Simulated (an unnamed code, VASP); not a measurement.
# One calculation of Si3N4, two programs

```
Si N
1.0
     7.61700    0.00000    0.00000
    -3.80850    6.59652    0.00000
     0.00000    0.00000    2.91340
Si N
6 8
Direct
  0.17405 0.76794 0.25000
  0.40611 0.17405 0.75000
  0.23206 0.40611 0.25000
  0.82595 0.23206 0.75000
  0.59389 0.82595 0.25000
  0.76794 0.59389 0.75000
  0.33333 0.66667 0.25000
  0.66667 0.33333 0.75000
  0.32979 0.03000 0.25000
  0.29979 0.32979 0.75000
  0.97000 0.29979 0.25000
  0.67021 0.97000 0.75000
  0.70021 0.67021 0.25000
  0.03000 0.70021 0.75000
```

Alike in both runs: functional PBE; k mesh 4 × 4 × 9; occupations fermi-dirac, width 0.01 eV; no spin polarisation.

The unnamed code relaxed the structure, and its values are those at the end. VASP's run is a single point on that final structure, the one shown.

|  | VASP | unnamed code |
| --- | --- | --- |
| version | VASP 6.6.1 | unnamed code |
| potentials or method | VASP PAW PBE potentials, release 64 (Si, N) | plane-wave PAW, scalar-relativistic |
| plane-wave cutoff (eV) | 600 | 420 |
| valence electrons in the cell | 64 | 64 |

```tsv
	VASP	unnamed code	unnamed code less VASP
gap on the k mesh at the Fermi level (eV)	4.31	4.32	+0.012
pressure (GPa)	3.6	4.0	+0.39
```

The functional is the same, so the differences come from potentials, cutoffs and numerics. The unnamed code's warnings: stress scf threshold loose.

Time and hardware:

|  | unnamed code | VASP |
| --- | --- | --- |
| wall time | 22 s | not given |
| run on | 4 threads | 1 core |
| processor | Arm Neoverse N1 | virtual AMD Turin |
| launch command | `dft run input.yaml --threads 4 --pin off --max-ram 8192MiB --backend cpu --events-out ev --progress --plain --runs-dir out` | `mpirun -np 1 vasp_std > vasp.out` |

Each time is that of a single run on a shared host, so it is rough. The unnamed code's time covers its whole relaxation, of 5 steps. The unnamed code was a development build. These times show the scale of the cost.
